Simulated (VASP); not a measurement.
# GaP in VASP: relaxation of the atoms with PBE

Aim: the relaxation of the atoms of GaP with PBE.

Program: VASP 6.6.1. These are calculated values, not measurements. Logs are shortened: lines on timing, memory, paths and dates and some standing lists are left out, and cuts for length are marked.

### Step 1. The cell of the first run

The cell holds a slab with vacuum, 8 atoms: a = 3.893 Å, b = 5.506 Å, c = 21.840 Å, α = 90.00°, β = 90.00°, γ = 90.00°.

### Step 2. Relaxation of the atoms, PBE

The input, INCAR:

```
SYSTEM = GaP
ALGO     = Normal         ! electronic algorithm
DIPOL    = 0.5 0.5 0.500
EDIFF    = 1E-7           ! SCF threshold, eV
EDIFFG   = -0.01          ! ionic threshold
ENCUT    = 520            ! plane-wave cutoff, eV
GGA      = PE             ! functional
IBRION   = 2              ! ionic algorithm
IDIPOL   = 3            
ISIF     = 2              ! what is computed and relaxed
ISMEAR   = -1             ! smearing method
KPAR     = 4            
LASPH    = .TRUE.         ! aspherical terms in the spheres
LCHARG   = .FALSE.        ! write CHGCAR
LDIPOL   = .TRUE.       
LREAL    = .FALSE.        ! projectors in reciprocal space
LWAVE    = .FALSE.        ! write WAVECAR
NELM     = 60             ! most SCF steps
NSW      = 60             ! ionic steps
PREC     = Accurate       ! precision mode
SIGMA    = 0.02           ! smearing width, eV
```

The input, KPOINTS:

```
k-points
0
G
  8 6 1
  0 0 0
```

The input, POSCAR:

```
GaP
1.0
    3.8933171696      0.0000000000      0.0000000000
    0.0000000000      5.5059819439      0.0000000000
    0.0000000000      0.0000000000     21.8400000000
Ga P
4 4
Direct
    0.0000000000      0.8750000000      0.3663009214
    0.5000000000      0.3750000000      0.4554336401
    0.0000000000      0.8750000000      0.5445663594
    0.5000000000      0.3750000000      0.6336990786
    0.5000000000      0.6250000000      0.3663009214
    0.0000000000      0.1250000000      0.4554336401
    0.5000000000      0.6250000000      0.5445663594
    0.0000000000      0.1250000000      0.6336990786
```

Potentials or basis: VASP PAW PBE potentials, release 64 (Ga_d, P).

Command:

```
$ cat potpaw_PBE.64/Ga_d/POTCAR potpaw_PBE.64/P/POTCAR > POTCAR
$ mpirun -np 4 vasp_std > vasp.out
```

OUTCAR:

```text
SYSTEM = GaP
   EDIFF = 1E-7
   EDIFFG = -0.01
   ENCUT = 520
   GGA = PE
   IBRION = 2
   ISIF = 2
   ISMEAR = -1
   LASPH = .TRUE.
   LREAL = .FALSE.
   NELM = 60
   NSW = 60
   PREC = Accurate

 ion  position               nearest neighbor table
   1  0.000  0.875  0.366-   6 2.38   5 2.38   5 2.38
   2  0.500  0.375  0.455-   5 2.38   6 2.38   6 2.38   7 2.38
   3  0.000  0.875  0.545-   7 2.38   7 2.38   8 2.38   6 2.38
   4  0.500  0.375  0.634-   8 2.38   8 2.38   7 2.38
   5  0.500  0.625  0.366-   2 2.38   1 2.38   1 2.38
   6  0.000  0.125  0.455-   1 2.38   2 2.38   2 2.38   3 2.38
   7  0.500  0.625  0.545-   3 2.38   3 2.38   4 2.38   2 2.38
   8  0.000  0.125  0.634-   4 2.38   4 2.38   3 2.38

  LATTYP: Found a simple orthorhombic cell.
 ALAT       =     3.8933171696
 B/A-ratio  =     1.4142135624
 C/A-ratio  =     5.6096123302

  Lattice vectors:

 A1 = (   3.8933171696,   0.0000000000,   0.0000000000)
 A2 = (   0.0000000000,   5.5059819439,   0.0000000000)
 A3 = (   0.0000000000,   0.0000000000,  21.8400000000)

Analysis of symmetry for initial positions (statically):
=====================================================================
 Subroutine PRICEL returns:
 Original cell was already a primitive cell.

 Routine SETGRP: Setting up the symmetry group for a
 simple orthorhombic supercell.

 Subroutine GETGRP returns: Found  4 space group operations
 (whereof  2 operations were pure point group operations)
 out of a pool of  8 trial point group operations.

The static configuration has the point symmetry C_1h.
 The point group associated with its full space group is C_2v.

Analysis of symmetry for dynamics (positions and initial velocities):
=====================================================================
 Subroutine PRICEL returns:
 Original cell was already a primitive cell.

 Routine SETGRP: Setting up the symmetry group for a
 simple orthorhombic supercell.

 Subroutine GETGRP returns: Found  4 space group operations
 (whereof  2 operations were pure point group operations)
 out of a pool of  8 trial point group operations.

The dynamic configuration has the point symmetry C_1h.
 The point group associated with its full space group is C_2v.

 Subroutine INISYM returns: Found  4 space group operations
 (whereof  2 operations are pure point group operations),
 and found     1 'primitive' translations

----------------------------------------------------------------------------------------

                                     Primitive cell

  volume of cell :     468.1739

  direct lattice vectors                    reciprocal lattice vectors
     3.893317170  0.000000000  0.000000000     0.256850381  0.000000000  0.000000000
     0.000000000  5.505981944  0.000000000     0.000000000  0.181620646  0.000000000
     0.000000000  0.000000000 21.840000000     0.000000000  0.000000000  0.045787546

  length of vectors
     3.893317170  5.505981944 21.840000000     0.256850381  0.181620646  0.045787546

  position of ions in fractional coordinates (direct lattice)
     0.000000000  0.875000000  0.366300921
     0.500000000  0.375000000  0.455433640
     0.000000000  0.875000000  0.544566359
     0.500000000  0.375000000  0.633699079
     0.500000000  0.625000000  0.366300921
     0.000000000  0.125000000  0.455433640
     0.500000000  0.625000000  0.544566359
     0.000000000  0.125000000  0.633699079

  ion indices of the primitive-cell ions
   primitive index   ion index
                 1           1
                 2           2
                 3           3
                 4           4
                 5           5
                 6           6
                 7           7
                 8           8

----------------------------------------------------------------------------------------

 KPOINTS: k-points

Automatic generation of k-mesh.
 Grid dimensions read from file:
 generate k-points for:    8    6    1

 Generating k-lattice:

  Cartesian coordinates                     Fractional coordinates (reciprocal lattice)
     0.032106298  0.000000000  0.000000000     0.125000000  0.000000000  0.000000000
     0.000000000  0.030270108  0.000000000     0.000000000  0.166666667  0.000000000
     0.000000000  0.000000000  0.045787546     0.000000000  0.000000000  1.000000000

  Length of vectors
     0.032106298  0.030270108  0.045787546

  Shift w.r.t. Gamma in fractional coordinates (k-lattice)
     0.000000000  0.000000000  0.000000000

 Subroutine IBZKPT returns following result:
 ===========================================

 Found     20 irreducible k-points:

 Following reciprocal coordinates:
            Coordinates               Weight
  0.000000  0.000000  0.000000      1.000000
  0.125000  0.000000  0.000000      2.000000
  0.250000  0.000000  0.000000      2.000000
  0.375000  0.000000  0.000000      2.000000
  0.500000  0.000000  0.000000      1.000000
  0.000000  0.166667  0.000000      2.000000
[... 12 lines left out ...]
  0.375000  0.500000  0.000000      2.000000
  0.500000  0.500000  0.000000      1.000000
   k-points           NKPTS =     20   k-points in BZ     NKDIM =     20   number of bands    NBANDS=     43
   number of dos      NEDOS =    301   number of ions     NIONS =      8
   total plane-waves  NPLWV = 204120
   dimension x,y,z NGX =    30 NGY =   42 NGZ =  162
   dimension x,y,z NGXF=    60 NGYF=   84 NGZF=  324
   ions per type =               4   4
   NGX,Y,Z   is equivalent  to a cutoff of  12.81, 12.68, 12.33 a.u.
   NGXF,Y,Z  is equivalent  to a cutoff of  25.62, 25.36, 24.66 a.u.
 SYSTEM =  GaP
   PREC   = accura    normal or accurate (medium, high low for compatibility)
   ISTART =      0    job   : 0-new  1-cont  2-samecut
   ICHARG =      2    charge: 1-file 2-atom 10-const
   ISPIN  =      1    spin polarized calculation?
   LNONCOLLINEAR =      F non collinear calculations
   LSORBIT =      F    spin-orbit coupling
   LASPH  =      T    aspherical Exc in radial PAW
   ENCUT  =  520.0 eV  38.22 Ry    6.18 a.u.   7.24 10.24 40.61*2*pi/ulx,y,z
   NELM   =     60;   NELMIN=  2; NELMDL= -5     # of ELM steps
   EDIFF  = 0.1E-06   stopping-criterion for ELM
   LREAL  =      F    real-space projection
   EDIFFG = -.1E-01   stopping-criterion for IOM
   NSW    =     60    number of steps for IOM
   IBRION =      2    ionic relax: 0-MD 1-quasi-New 2-CG
   NFREE  =      1    steps in history (QN), initial steepest desc. (CG)
   ISIF   =      2    stress and relaxation
   ISYM   =      2    0-nonsym 1-usesym 2-fastsym
   POTIM  = 0.5000    time-step for ionic-motion
   TEBEG  =    0.0;   TEEND  =   0.0 temperature during run
   PSTRESS=    0.0 pullay stress
   NELECT =      72.0000    total number of electrons
   NUPDOWN=      -1.0000    fix difference up-down
   EMIN   =  10.00;   EMAX   =-10.00  energy-range for DOS
   EFERMI =   0.00;   METHOD = LEGACY
   ISMEAR =    -1;   SIGMA  =   0.02  broadening in eV -4-tet -1-fermi 0-gaus
   EFERMI_NEDOS =   21; number of points for ismear=-14 and -15
   IALGO  =     38    algorithm
   IMIX   =      4    mixing-type and parameters
     AMIX     =   0.40;   BMIX     =  1.00
     AMIX_MAG =   1.60;   BMIX_MAG =  1.00
  volume/ion in A,a.u.               =      58.52       394.92
  Fermi-wavevector in a.u.,A,eV,Ry     =   0.877102  1.657482 10.467061  0.769307
  Thomas-Fermi vector in A             =   1.997004
   LORBIT       =      0    0 simple, 1 ext, 2 COOP (PROOUT), +10 PAW based schemes
   GGA     = PE    functional components
   LHFCALC =     F    Hartree Fock is set to
   AEXX    =    0.0000 exact exchange contribution
   IVDW    =     0    specifies the selected vdW correction
   LEPSILON=     F    determine dielectric tensor
   LRPA    =     F    only Hartree local field effects (RPA)
 conjugate gradient relaxation of ions
 non-spin polarized calculation
  energy-cutoff  :      520.00
  volume of cell :      468.17
 maximum number of plane-waves:     12660
 NGX is ok and might be reduce to    30
   NGX = 15   NGY = 21   NGZ = 81

 dipolmoment           0.000000      0.000000     -0.000000 electrons x Angstroem

--------------------------------------- Ionic step        1  -------------------------------------------

 number of electron      71.9999982 magnetization

 Free energy of the ion-electron system (eV)
  ---------------------------------------------------
  ext. energy  EPLUGINS =         0.00000000
  ---------------------------------------------------
  free energy    TOTEN  =       -33.27519447 eV

  energy without entropy =      -33.27519447  energy(sigma->0) =      -33.27519447

------------------------ aborting loop because EDIFF is reached ----------------------------------------

  FORCE on cell =-STRESS in cart. coord.  units (eV):
  Direction    XX          YY          ZZ          XY          YZ          ZX
  --------------------------------------------------------------------------------------
  -------------------------------------------------------------------------------------
  Total       -2.2245774     -2.2867922      0.0589531      0.0000000      0.0000000      0.0000000
  in kB       -7.6129137     -7.8258242      0.2017482      0.0000000      0.0000000      0.0000000
  external PRESSURE =      -5.0789965 kB  Pullay stress =       0.0000000 kB
[... 107 lines left out ...]
  FREE ENERGIE OF THE ION-ELECTRON SYSTEM (eV)
  ---------------------------------------------------
  free  energy   TOTEN  =       -34.0873357938 eV

  energy  without entropy=      -34.0873357938  energy(sigma->0) =      -34.08733579

[... ionic steps 4 to 14 ...]

--------------------------------------- Ionic step       15  -------------------------------------------

 number of electron      72.0000028 magnetization

------------------------ aborting loop because EDIFF is reached ----------------------------------------
[... 79 lines left out ...]
--------------------------------------- Ionic step       17  -------------------------------------------

 number of electron      72.0000025 magnetization

 dipolmoment           0.000000      0.000000      0.000000 electrons x Angstroem

 Free energy of the ion-electron system (eV)
  ---------------------------------------------------
  ext. energy  EPLUGINS =         0.00000000
  ---------------------------------------------------
  free energy    TOTEN  =       -34.54901860 eV

  energy without entropy =      -34.54901860  energy(sigma->0) =      -34.54901860

 E-fermi :  -1.4868     XC(G=0):  -4.1225

 val. band max:       -1.9384758992   @ k =   0.0000   0.0000   0.0000
 cond. band min:      -0.5652442332   @ k =   0.5000   0.0000   0.0000
 fundamental gap:      1.3732316660
 Fermi energy:        -1.4868136593

 k-point     1 :       0.0000    0.0000    0.0000
  band No.  band energies     occupation
      1     -16.5843      2.00000
      2     -16.5809      2.00000
      3     -16.4898      2.00000
      4     -16.4851      2.00000
      5     -16.4445      2.00000
      6     -16.4423      2.00000
[... 909 lines left out ...]
     42       2.0564      0.00000
     43       2.8459      0.00000

------------------------ aborting loop because EDIFF is reached ----------------------------------------

 vacuum level on the upper side and lower side of the slab       (xc-potential included)        -0.114        -0.114

  FORCE on cell =-STRESS in cart. coord.  units (eV):
  Direction    XX          YY          ZZ          XY          YZ          ZX
  --------------------------------------------------------------------------------------
  -------------------------------------------------------------------------------------
  Total       -2.2777066     -0.6673697     -0.0260566      0.0000000      0.0000000      0.0000000
  in kB       -7.7947315     -2.2838621     -0.0891703      0.0000000      0.0000000      0.0000000
  external PRESSURE =      -3.3892546 kB  Pullay stress =       0.0000000 kB
[... 23 lines left out ...]
  FREE ENERGIE OF THE ION-ELECTRON SYSTEM (eV)
  ---------------------------------------------------
  free  energy   TOTEN  =       -34.5490186037 eV

  energy  without entropy=      -34.5490186037  energy(sigma->0) =      -34.54901860

 reached required accuracy - stopping structural energy minimisation

 vacuum level on the upper side and lower side of the slab         3.325         3.325
```

Run time: 21 min. Hardware: 4 MPI ranks of Intel Xeon 6975P-C (Granite Rapids), shared host; peak memory 0.71 GiB.

What came out:

| Quantity | Value |
| --- | --- |
| Free energy | -34.5490 eV |
| Energy gained by relaxing | 159.2 meV/atom |
| Ionic steps | 17 |
| Largest force after relaxing | 0.008 eV/Å |
| Band gap on the k mesh | 1.37 eV (least direct gap 1.87 eV) |

Forces on the atoms (eV/Å):
```
Ga   0.000 -0.001  0.000
Ga   0.000 -0.003 -0.001
Ga   0.000 -0.003  0.001
Ga   0.000 -0.001  0.000
P    0.000 -0.001 -0.002
P    0.000  0.006  0.006
P    0.000  0.006 -0.006
P    0.000 -0.001  0.002
```

Step by step:
```tsv
step	energy change (eV)	largest force (eV/Å)	pressure (GPa)
1	0.0000	1.7174	-0.51
2	-0.4232	1.3435	-0.44
3	-0.8121	1.1912	-0.25
4	-1.0978	0.5932	-0.46
5	-1.1921	0.6306	-0.62
6	-1.2431	0.3250	-0.58
7	-1.2432	0.3051	-0.58
8	-1.2571	0.1388	-0.57
9	-1.2589	0.2186	-0.55
10	-1.2686	0.1249	-0.46
11	-1.2723	0.0765	-0.36
12	-1.2736	0.0345	-0.34
13	-1.2736	0.0318	-0.34
14	-1.2738	0.0174	-0.33
15	-1.2738	0.0159	-0.33
16	-1.2738	0.0165	-0.33
17	-1.2738	0.0082	-0.34
```

Final structure:
```
Ga P
1.0
     3.89332    0.00000    0.00000
     0.00000    5.50598    0.00000
     0.00000    0.00000   21.84000
Ga P
4 4
Direct
  0.00000 0.82919 0.38630
  0.50000 0.39951 0.45026
  0.00000 0.89951 0.54974
  0.50000 0.32919 0.61370
  0.50000 0.62297 0.35635
  0.00000 0.14832 0.45736
  0.50000 0.64832 0.54264
  0.00000 0.12297 0.64365
```

Levels at points of the mesh, in eV from the valence-band top:
| k point | band 33 | band 34 | band 35 | band 36 | band 37 | band 38 | band 39 | band 40 |
| --- | --- | --- | --- | --- | --- | --- | --- | --- |
| (0.00, 0.00, 0.00) | -0.63 | -0.52 | -0.48 | 0.00 | 1.87 | 1.90 | 2.26 | 2.50 |
| (0.50, 0.00, 0.00) | -1.70 | -1.70 | -0.85 | -0.85 | 1.37 | 1.37 | 2.37 | 2.37 |
| (0.00, 0.50, 0.00) | -0.94 | -0.94 | -0.71 | -0.71 | 1.73 | 1.73 | 2.50 | 2.50 |
| (0.50, 0.50, 0.00) | -1.31 | -1.31 | -0.81 | -0.81 | 1.86 | 1.86 | 3.39 | 3.39 |
